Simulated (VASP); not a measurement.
# Co (Pm-3m) in VASP: further runs, part 2 of 2

VASP 6.6.1. Earlier steps stand in the parts before.

## (3) Single point, revPBE (volume scaled by 1.12)

File INCAR:

```
SYSTEM = Co
PREC = Accurate ; ENCUT = 520
EDIFF = 1E-6 ; ISMEAR = -1
SIGMA = 0.1 ; LREAL = .False.
LASPH = .True. ; NELM = 80
ALGO = Normal ; ISIF = 2
LWAVE = .False. ; LCHARG = .False.
GGA = RE ; NBANDS = 10
```

File KPOINTS:

```
Automatic mesh
0
Gamma
  15 15 15
  0 0 0
```

File POSCAR:

```
Co
1.0
    2.3884179695      0.0000000000      0.0000000000
    0.0000000000      2.3884179695      0.0000000000
    0.0000000000      0.0000000000      2.3884179695
Co
1
Direct
    0.0000000000      0.0000000000      0.0000000000
```

Potentials or basis: VASP PAW PBE potentials, release 64 (Co).

On the command line:

```bash
> cat potpaw_PBE.64/Co/POTCAR > POTCAR
> mpirun -np 1 vasp_std > vasp.out
```

OUTCAR:

```text
SYSTEM = Co
   PREC = Accurate
   ENCUT = 520
   EDIFF = 1E-6
   ISMEAR = -1
   LREAL = .False.
   LASPH = .True.
   NELM = 80
   ISIF = 2
   GGA = RE

 ion  position               nearest neighbor table
   1  0.000  0.000  0.000-

  LATTYP: Found a simple cubic cell.
 ALAT       =     2.3884179695

  Lattice vectors:

 A1 = (   2.3884179695,   0.0000000000,   0.0000000000)
 A2 = (   0.0000000000,   2.3884179695,   0.0000000000)
 A3 = (   0.0000000000,   0.0000000000,   2.3884179695)

Analysis of symmetry for initial positions (statically):
=====================================================================
 Subroutine PRICEL returns:
 Original cell was already a primitive cell.

 Routine SETGRP: Setting up the symmetry group for a
 simple cubic supercell.

 Subroutine GETGRP returns: Found 48 space group operations
 (whereof 48 operations were pure point group operations)
 out of a pool of 48 trial point group operations.

The static configuration has the point symmetry O_h .

Analysis of symmetry for dynamics (positions and initial velocities):
=====================================================================
[... 156 lines left out ...]
 E-fermi :   7.3092     XC(G=0): -11.9406

 val. band max:        7.3084288938   @ k =   0.2000   0.2000   0.0000
 cond. band min:       7.3121740164   @ k =   0.1333   0.1333   0.0667
 fundamental gap:      0.0037451226
 Fermi energy:         7.3092485753

 k-point     1 :       0.0000    0.0000    0.0000
  band No.  band energies     occupation
      1      -0.0740      2.00000
      2       4.3502      2.00000
      3       4.3502      2.00000
      4       7.6949      0.04139
      5       7.6949      0.04139
      6       7.6949      0.04139
      7      26.0180      0.00000
      8      26.0180      0.00000
      9      26.0180      0.00000
     10      29.6705      0.00000
[... 287 lines left out ...]
 k-point    24 :       0.3333    0.2000    0.0000
  band No.  band energies     occupation
      1       3.4149      2.00000
      2       4.9543      2.00000
      3       5.6923      2.00000
      4       6.9395      1.95165
      5       7.1196      1.73902
      6       7.4144      0.51779
      7      15.2970      0.00000
      8      22.3431      0.00000
      9      30.4069      0.00000
     10      31.2717      0.00000

 [... further k-points ...]
[... 5 lines left out ...]
  --------------------------------------------------------------------------------------
  -------------------------------------------------------------------------------------
  Total       -1.2601433     -1.2601433     -1.2601433     -0.0000000     -0.0000000     -0.0000000
  in kB     -148.1833880   -148.1833880   -148.1833880     -0.0000000     -0.0000000     -0.0000000
  external PRESSURE =    -148.1833880 kB  Pullay stress =       0.0000000 kB

 VOLUME and BASIS-vectors are now :
 -----------------------------------------------------------------------------
  energy-cutoff  :      520.00
  volume of cell :       13.62
      direct lattice vectors                 reciprocal lattice vectors
     2.388417969  0.000000000  0.000000000     0.418687187  0.000000000  0.000000000
     0.000000000  2.388417969  0.000000000     0.000000000  0.418687187  0.000000000
     0.000000000  0.000000000  2.388417969     0.000000000  0.000000000  0.418687187

 POSITION                                       TOTAL-FORCE (eV/Angst)
 -----------------------------------------------------------------------------------
      0.00000      0.00000      0.00000         0.000000      0.000000      0.000000
 -----------------------------------------------------------------------------------
    total drift:                               -0.000000      0.000000      0.000000

  FREE ENERGIE OF THE ION-ELECTRON SYSTEM (eV)
  ---------------------------------------------------
  free  energy   TOTEN  =        -5.5536083345 eV

  energy  without entropy=       -5.4399105841  energy(sigma->0) =       -5.49675946
```

Run time: 6.5 s. Hardware: 1 thread of Intel Xeon 6975P-C (Granite Rapids), shared host; peak memory 0.12 GiB.

What came out:

- Free energy: -5.5536 eV
- Pressure: -14.8 GPa

Caveat: the cell differs from its parent crystal (volume scaled by 1.12); the PAW data sets were made with another functional, which shifts forces and pressure a little; the run has no spin polarisation.

## (4) Relaxation of cell and atoms, revPBE

This run uses another cell than the first one, of 11.96 Å³/atom, 0.910 times its volume.

File INCAR:

```
PREC     = Accurate       # precision mode
ENCUT    = 600            # plane-wave cutoff, eV
EDIFF    = 1E-6           # SCF threshold, eV
ISMEAR   = -1             # smearing method
SIGMA    = 0.1            # smearing width, eV
LREAL    = F              # projectors in reciprocal space
LASPH    = T              # aspherical terms in the spheres
NELM     = 80             # most SCF steps
ALGO     = Normal         # electronic algorithm
ISIF     = 3              # what is computed and relaxed
LWAVE    = F              # write WAVECAR
LCHARG   = F              # write CHGCAR
GGA      = RE             # functional
IBRION   = 2              # ionic algorithm
NSW      = 80             # ionic steps
EDIFFG   = -0.01          # ionic threshold
```

File KPOINTS:

```
Automatic mesh
0
Gamma
  14 14 14
```

File POSCAR:

```
Co
1.0
    2.2868488050      0.0000000000      0.0000000000
    0.0000000000      2.2868488050      0.0000000000
    0.0000000000      0.0000000000      2.2868488050
Co
1
Direct
    0.0000000000      0.0000000000      0.0000000000
```

On the command line:

```bash
> cat potpaw_PBE.64/Co/POTCAR > POTCAR
> mpirun -np 1 vasp_std > vasp.out
```

It took 11 s on 1 thread of Intel Xeon 6975P-C (Granite Rapids), shared host; peak memory 0.13 GiB.

It converged, with:

* Free energy: -5.6332 eV
* Relaxed volume: 12.11 Å³/atom
* Relaxed cell: a = 2.297 Å, b = 2.297 Å, c = 2.297 Å, α = 90.00°, β = 90.00°, γ = 90.00°
* Space group after relaxing (to 0.05 Å): Pm-3m (No. 221)
* Energy gained by relaxing: 1.0 meV/atom
* Ionic steps: 3
* Pressure after relaxing: 0.0 GPa

The path:
```csv
step,energy change (eV),largest force (eV/Å),pressure (GPa),volume (Å³)
1,0.0000,0.0000,2.19,11.96
2,-0.0003,0.0000,-1.77,12.24
3,-0.0010,0.0000,0.02,12.11
```

Final structure:
```xyz
1
Lattice="2.2965 0.0000 0.0000 0.0000 2.2965 0.0000 0.0000 0.0000 2.2965" Properties=species:S:1:pos:R:3 pbc="T T T"
Co    0.0000    0.0000    0.0000
```

Levels at points of the mesh, in eV from the Fermi level:
```
           k point  band 2  band 3  band 4  band 5  band 6  band 7
(0.00, 0.00, 0.00)   -3.49   -3.49    0.46    0.46    0.46   20.10
(0.50, 0.00, 0.00)   -2.97   -1.12   -0.82   -0.82    0.58    4.75
(0.50, 0.50, 0.00)   -2.53   -0.55   -0.55    1.34    5.53    5.53
(0.50, 0.50, 0.50)   -3.15   -3.15    1.41    1.41   12.69   12.69
```

Caveat: the PAW data sets were made with another functional, which shifts forces and pressure a little; the run has no spin polarisation. Spin polarisation is off, so any magnetic state and its effect on volume and gap are missing.

## (5) Summary

```csv
task,cell,k mesh,cutoff (eV),gap on the mesh (eV),pressure (GPa)
single point,"a = 2.360 Å, 1 atom",15 × 15 × 15,520,none,-11.1
single point,"a = 2.388 Å, 1 atom",15 × 15 × 15,520,none,-14.8
relaxation of cell and atoms,"relaxed from a = 2.287 Å, 1 atom",14 × 14 × 14,600,none,0.0
```

Alike in all rows: level revPBE; potentials or basis VASP PAW PBE potentials, release 64 (Co); no spin polarisation; smearing fermi-dirac 0.1 eV.

Caveats: the PAW data sets were made with another functional, which shifts forces and pressure a little; the run has no spin polarisation.

Total energies depend on the potentials used, so only differences within one code and one set of settings carry meaning.
